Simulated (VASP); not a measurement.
# Ir (P6_3/mmc) in VASP: further runs

Runs on Ir. Level: r2SCAN. Tasks: relaxation of cell and atoms.

Program: VASP 6.6.1. These are calculated values, not measurements. Logs are shortened: lines on timing, memory, paths and dates and some standing lists are left out, and cuts for length are marked.

## 1. The cell of the first run

Symmetry: P6_3/mmc, No. 194, hexagonal system. Conventional cell: a = 2.751 Å, b = 2.751 Å, c = 4.462 Å, α = 90.00°, β = 90.00°, γ = 120.00°. Within 3.6 Å of Ir (site symmetry -6m2) lie 12 Ir at 2.74 to 2.75 Å.

This isn't the form of Ir at room conditions, which is fcc.

## 2. Relaxation of cell and atoms, r2SCAN

The input, POSCAR:

```
Ir
1.0
    2.7513778900      0.0000000000      0.0000000000
   -1.3756889500      2.3827631500      0.0000000000
    0.0000000000      0.0000000000      4.4622900000
Ir
2
Direct
    0.6666666667      0.3333333333      0.7500000000
    0.3333333333      0.6666666667      0.2500000000
```

The input, INCAR.step1:

```
SYSTEM = Ir
PREC = Accurate ; ENCUT = 600
ISMEAR = 1 ; SIGMA = 0.1
LREAL = .False. ; LASPH = .True.
NELM = 60 ; GGA = PE
ALGO = Normal ; EDIFF = 1E-4
LWAVE = .True. ; LCHARG = .False.
```

The input, INCAR.step2:

```
SYSTEM = Ir
PREC = Accurate ; ENCUT = 600
EDIFF = 1E-6 ; ISMEAR = 1
SIGMA = 0.1 ; LREAL = .False.
LASPH = .True. ; NELM = 60
ALGO = Normal ; ISIF = 3
LWAVE = .False. ; LCHARG = .False.
METAGGA = R2SCAN ; LMIXTAU = .True.
IBRION = 2 ; NSW = 80
EDIFFG = -0.01 ; ISTART = 1
```

The input, KPOINTS:

```
regular mesh
0
Gamma
  14 14 8
  0 0 0
```

Potentials or basis: VASP PAW PBE potentials, release 64 (Ir).

Run with:

```
cat potpaw_PBE.64/Ir/POTCAR > POTCAR
cp INCAR.step1 INCAR
mpirun -np 1 vasp_std > vasp.out
cp INCAR.step2 INCAR
mpirun -np 1 vasp_std > vasp.out
```

OUTCAR:

```text
SYSTEM = Ir
   PREC = Accurate
   ENCUT = 600
   EDIFF = 1E-6
   ISMEAR = 1
   LREAL = .False.
   LASPH = .True.
   NELM = 60
   ISIF = 3
   METAGGA = R2SCAN
   IBRION = 2
   NSW = 80
   EDIFFG = -0.01
   ISTART = 1

 ion  position               nearest neighbor table
   1  0.667  0.333  0.750-   2 2.74   2 2.74   2 2.74   2 2.74   2 2.74   2 2.74
   2  0.333  0.667  0.250-   1 2.74   1 2.74   1 2.74   1 2.74   1 2.74   1 2.74

  LATTYP: Found a hexagonal cell.
 ALAT       =     2.7513778900
 C/A-ratio  =     1.6218382855

  Lattice vectors:

 A1 = (   2.7513778900,   0.0000000000,   0.0000000000)
 A2 = (  -1.3756889500,   2.3827631500,   0.0000000000)
 A3 = (   0.0000000000,   0.0000000000,   4.4622900000)

Analysis of symmetry for initial positions (statically):
=====================================================================
 Subroutine PRICEL returns:
 Original cell was already a primitive cell.

 Routine SETGRP: Setting up the symmetry group for a
 hexagonal supercell.

 Subroutine GETGRP returns: Found 24 space group operations
 (whereof 12 operations were pure point group operations)
 out of a pool of 24 trial point group operations.

The static configuration has the point symmetry D_3d.
 The point group associated with its full space group is D_6h.

Analysis of symmetry for dynamics (positions and initial velocities):
=====================================================================
 Subroutine PRICEL returns:
 Original cell was already a primitive cell.

 Routine SETGRP: Setting up the symmetry group for a
 hexagonal supercell.

 Subroutine GETGRP returns: Found 24 space group operations
 (whereof 12 operations were pure point group operations)
 out of a pool of 24 trial point group operations.

The dynamic configuration has the point symmetry D_3d.
 The point group associated with its full space group is D_6h.

 Subroutine INISYM returns: Found 24 space group operations
 (whereof 12 operations are pure point group operations),
 and found     1 'primitive' translations

----------------------------------------------------------------------------------------

                                     Primitive cell

  volume of cell :      29.2542

  direct lattice vectors                    reciprocal lattice vectors
     2.751377890  0.000000000  0.000000000     0.363454255  0.209840412  0.000000000
    -1.375688950  2.382763150  0.000000000     0.000000000  0.419680823  0.000000000
     0.000000000  0.000000000  4.462290000     0.000000000  0.000000000  0.224100182

  length of vectors
     2.751377890  2.751377894  4.462290000     0.419680824  0.419680823  0.224100182

  position of ions in fractional coordinates (direct lattice)
     0.666666667  0.333333333  0.750000000
     0.333333333  0.666666667  0.250000000

  ion indices of the primitive-cell ions
   primitive index   ion index
                 1           1
                 2           2

----------------------------------------------------------------------------------------

 KPOINTS: regular mesh

Automatic generation of k-mesh.
 Grid dimensions read from file:
 generate k-points for:   14   14    8

 Generating k-lattice:

  Cartesian coordinates                     Fractional coordinates (reciprocal lattice)
     0.025961018  0.014988601  0.000000000     0.071428571  0.000000000  0.000000000
     0.000000000  0.029977202  0.000000000     0.000000000  0.071428571  0.000000000
     0.000000000  0.000000000  0.028012523     0.000000000  0.000000000  0.125000000

  Length of vectors
     0.029977202  0.029977202  0.028012523

  Shift w.r.t. Gamma in fractional coordinates (k-lattice)
     0.000000000  0.000000000  0.000000000

 Subroutine IBZKPT returns following result:
 ===========================================

 Found    120 irreducible k-points:

 Following reciprocal coordinates:
            Coordinates               Weight
  0.000000  0.000000  0.000000      1.000000
  0.071429  0.000000  0.000000      6.000000
  0.142857  0.000000  0.000000      6.000000
  0.214286  0.000000  0.000000      6.000000
  0.285714  0.000000  0.000000      6.000000
  0.357143 -0.000000  0.000000      6.000000
[... 16 lines left out ...]
  0.285714  0.285714  0.000000      6.000000
  0.357143  0.285714  0.000000      6.000000
 [... further k-points ...]
   k-points           NKPTS =    120   k-points in BZ     NKDIM =    120   number of bands    NBANDS=     13
   number of dos      NEDOS =    301   number of ions     NIONS =      2
   total plane-waves  NPLWV =  20736
   dimension x,y,z NGX =    24 NGY =   24 NGZ =   36
   dimension x,y,z NGXF=    48 NGYF=   48 NGZF=   72
   ions per type =               2
   NGX,Y,Z   is equivalent  to a cutoff of  14.50, 14.50, 13.41 a.u.
   NGXF,Y,Z  is equivalent  to a cutoff of  29.00, 29.00, 26.82 a.u.
 SYSTEM =  Ir
   PREC   = accura    normal or accurate (medium, high low for compatibility)
   ISTART =      1    job   : 0-new  1-cont  2-samecut
   ICHARG =      0    charge: 1-file 2-atom 10-const
   ISPIN  =      1    spin polarized calculation?
   LNONCOLLINEAR =      F non collinear calculations
   LSORBIT =      F    spin-orbit coupling
   LASPH  =      T    aspherical Exc in radial PAW
   ENCUT  =  600.0 eV  44.10 Ry    6.64 a.u.   5.50  5.50  8.91*2*pi/ulx,y,z
   NELM   =     60;   NELMIN=  2; NELMDL=  0     # of ELM steps
   EDIFF  = 0.1E-05   stopping-criterion for ELM
   LREAL  =      F    real-space projection
   EDIFFG = -.1E-01   stopping-criterion for IOM
   NSW    =     80    number of steps for IOM
   IBRION =      2    ionic relax: 0-MD 1-quasi-New 2-CG
   NFREE  =      1    steps in history (QN), initial steepest desc. (CG)
   ISIF   =      3    stress and relaxation
   ISYM   =      2    0-nonsym 1-usesym 2-fastsym
   POTIM  = 0.5000    time-step for ionic-motion
   TEBEG  =    0.0;   TEEND  =   0.0 temperature during run
   PSTRESS=    0.0 pullay stress
   NELECT =      18.0000    total number of electrons
   NUPDOWN=      -1.0000    fix difference up-down
   EMIN   =  10.00;   EMAX   =-10.00  energy-range for DOS
   EFERMI =   0.00;   METHOD = LEGACY
   ISMEAR =     1;   SIGMA  =   0.10  broadening in eV -4-tet -1-fermi 0-gaus
   EFERMI_NEDOS =   21; number of points for ismear=-14 and -15
   IALGO  =     38    algorithm
   IMIX   =      4    mixing-type and parameters
     AMIX     =   0.40;   BMIX     =  1.00
     AMIX_MAG =   1.60;   BMIX_MAG =  1.00
  volume/ion in A,a.u.               =      14.63        98.71
  Fermi-wavevector in a.u.,A,eV,Ry     =   1.392417  2.631287 26.379323  1.938826
  Thomas-Fermi vector in A             =   2.516162
   LORBIT       =      0    0 simple, 1 ext, 2 COOP (PROOUT), +10 PAW based schemes
   METAGGA = R2SCAN    functional components
   LHFCALC =     F    Hartree Fock is set to
   AEXX    =    0.0000 exact exchange contribution
   IVDW    =     0    specifies the selected vdW correction
   LEPSILON=     F    determine dielectric tensor
   LRPA    =     F    only Hartree local field effects (RPA)
 conjugate gradient relaxation of ions
 non-spin polarized calculation
 Methfessel and Paxton  Order N= 1 SIGMA  =   0.10
  energy-cutoff  :      600.00
  volume of cell :       29.25
 maximum number of plane-waves:      1003
 NGX is ok and might be reduce to    24

--------------------------------------- Ionic step        1  -------------------------------------------

 number of electron      17.9999998 magnetization

 Free energy of the ion-electron system (eV)
  ---------------------------------------------------
  ext. energy  EPLUGINS =         0.00000000
  ---------------------------------------------------
  free energy    TOTEN  =      -104.53804587 eV

  energy without entropy =     -104.53752646  energy(sigma->0) =     -104.53787273

 E-fermi :   9.7402     XC(G=0): -15.1047

 val. band max:        9.7401035741   @ k =   0.2857   0.0714   0.0000
 cond. band min:       9.7546371841   @ k =   0.1429   0.1429   0.3750
 fundamental gap:      0.0145336100
 Fermi energy:         9.7401615246

 k-point     1 :       0.0000    0.0000    0.0000
  band No.  band energies     occupation
      1      -1.5608      2.00000
      2       1.5674      2.00000
      3       5.8301      2.00000
      4       5.9368      2.00000
      5       5.9368      2.00000
      6       6.5795      2.00000
      7       6.5795      2.00000
      8       7.3628      2.00000
      9       7.3628      2.00000
     10       9.0358      2.00000
     11       9.9992     -0.00153
     12       9.9992     -0.00153
     13      16.8853      0.00000

 k-point     2 :       0.0714    0.0000    0.0000
  band No.  band energies     occupation
      1      -1.3590      2.00000
      2       1.7463      2.00000
      3       5.5096      2.00000
      4       6.1044      2.00000
      5       6.2158      2.00000
      6       6.4755      2.00000
      7       6.7360      2.00000
      8       7.1279      2.00000
      9       7.2403      2.00000
     10       8.0613      2.00000
     11      10.0690     -0.00003
     12      11.2639     -0.00000
     13      16.8570      0.00000
[... 437 lines left out ...]
 VOLUME and BASIS-vectors are now :
 -----------------------------------------------------------------------------
  energy-cutoff  :      600.00
  volume of cell :       28.73
      direct lattice vectors                 reciprocal lattice vectors
     2.735092693  0.000000000  0.000000000     0.365618322  0.211089837  0.000000000
    -1.367546352  2.368659756 -0.000000000    -0.000000000  0.422179673  0.000000000
    -0.000000000 -0.000000000  4.435301035    -0.000000000  0.000000000  0.225463839

 POSITION                                       TOTAL-FORCE (eV/Angst)
 -----------------------------------------------------------------------------------
      1.36755      0.78955      3.32648        -0.000000      0.000000      0.000000
     -0.00000      1.57911      1.10883         0.000000     -0.000000      0.000000
 -----------------------------------------------------------------------------------
    total drift:                               -0.000000      0.000000     -0.000000

  FREE ENERGIE OF THE ION-ELECTRON SYSTEM (eV)
  ---------------------------------------------------
  free  energy   TOTEN  =      -104.5493328786 eV

  energy  without entropy=     -104.5487532098  energy(sigma->0) =     -104.54913966

--------------------------------------- Ionic step        4  -------------------------------------------

 number of electron      17.9999999 magnetization

 Free energy of the ion-electron system (eV)
  ---------------------------------------------------
  ext. energy  EPLUGINS =         0.00000000
  ---------------------------------------------------
  free energy    TOTEN  =      -104.54934220 eV

  energy without entropy =     -104.54875972  energy(sigma->0) =     -104.54914804

 E-fermi :  10.0593     XC(G=0): -15.2319

 val. band max:       10.0580745991   @ k =   0.2857   0.0714   0.0000
 cond. band min:      10.0751192793   @ k =   0.1429   0.1429   0.3750
 fundamental gap:      0.0170446802
 Fermi energy:        10.0592528374

 k-point     1 :       0.0000    0.0000    0.0000
  band No.  band energies     occupation
      1      -1.4507      2.00000
      2       1.6827      2.00000
      3       6.0357      2.00000
      4       6.1413      2.00000
      5       6.1413      2.00000
      6       6.8054      2.00000
      7       6.8054      2.00000
      8       7.6110      2.00000
      9       7.6110      2.00000
     10       9.2993      2.00000
     11      10.3245     -0.00114
     12      10.3245     -0.00114
     13      17.3803      0.00000

 k-point     2 :       0.0714    0.0000    0.0000
  band No.  band energies     occupation
      1      -1.2450      2.00000
      2       1.8653      2.00000
      3       5.7030      2.00000
      4       6.3133      2.00000
      5       6.4306      2.00000
      6       6.6979      2.00000
      7       6.9661      2.00000
      8       7.3675      2.00000
      9       7.4843      2.00000
     10       8.3180      2.00000
     11      10.3974     -0.00002
     12      11.6029     -0.00000
     13      17.3511      0.00000
[... 365 lines left out ...]
 VOLUME and BASIS-vectors are now :
 -----------------------------------------------------------------------------
  energy-cutoff  :      600.00
  volume of cell :       28.72
      direct lattice vectors                 reciprocal lattice vectors
     2.734689775  0.000000000  0.000000000     0.365672190  0.211120938  0.000000000
    -1.367344892  2.368310818 -0.000000000    -0.000000000  0.422241875  0.000000000
    -0.000000000 -0.000000000  4.434633291    -0.000000000  0.000000000  0.225497789

 POSITION                                       TOTAL-FORCE (eV/Angst)
 -----------------------------------------------------------------------------------
      1.36734      0.78944      3.32597        -0.000000      0.000000      0.000000
     -0.00000      1.57887      1.10866         0.000000     -0.000000      0.000000
 -----------------------------------------------------------------------------------
    total drift:                               -0.000000      0.000000     -0.000000

  FREE ENERGIE OF THE ION-ELECTRON SYSTEM (eV)
  ---------------------------------------------------
  free  energy   TOTEN  =      -104.5493422008 eV

  energy  without entropy=     -104.5487597238  energy(sigma->0) =     -104.54914804

 reached required accuracy - stopping structural energy minimisation
```

It took 9.9 min on 1 thread of AMD EPYC 7R13 (Zen 3), shared host; peak memory 0.18 GiB.

What came out:

- Free energy: -104.5493 eV
- Relaxed volume: 14.36 Å³/atom
- Relaxed cell: a = 2.735 Å, b = 2.735 Å, c = 4.435 Å, α = 90.00°, β = 90.00°, γ = 120.00°
- Space group after relaxing (to 0.1 Å): P6_3/mmc (No. 194)
- Energy gained by relaxing: 5.6 meV/atom
- Ionic steps: 4
- Pressure after relaxing: 0.0 GPa
- Band gap on the k mesh: zero (bands 9 and 10 overlap by 3.37 eV)

The path:
```tsv
step	energy change (eV)	largest force (eV/Å)	pressure (GPa)	volume (Å³)
1	0.0000	0.0000	-6.59	29.25
2	0.1650	0.0000	31.31	26.78
3	-0.0113	0.0000	-0.19	28.73
4	-0.0113	0.0000	-0.02	28.72
```

Final structure:
```
Ir
1.0
     2.73469    0.00000    0.00000
    -1.36734    2.36831    0.00000
     0.00000    0.00000    4.43463
Ir
2
Direct
  0.66667 0.33333 0.75000
  0.33333 0.66667 0.25000
```

Caveat: the PAW data sets were made with another functional, which shifts forces and pressure a little; spin-orbit coupling is left out, which moves the levels of the heavy elements.

[end of part 1 of 2]
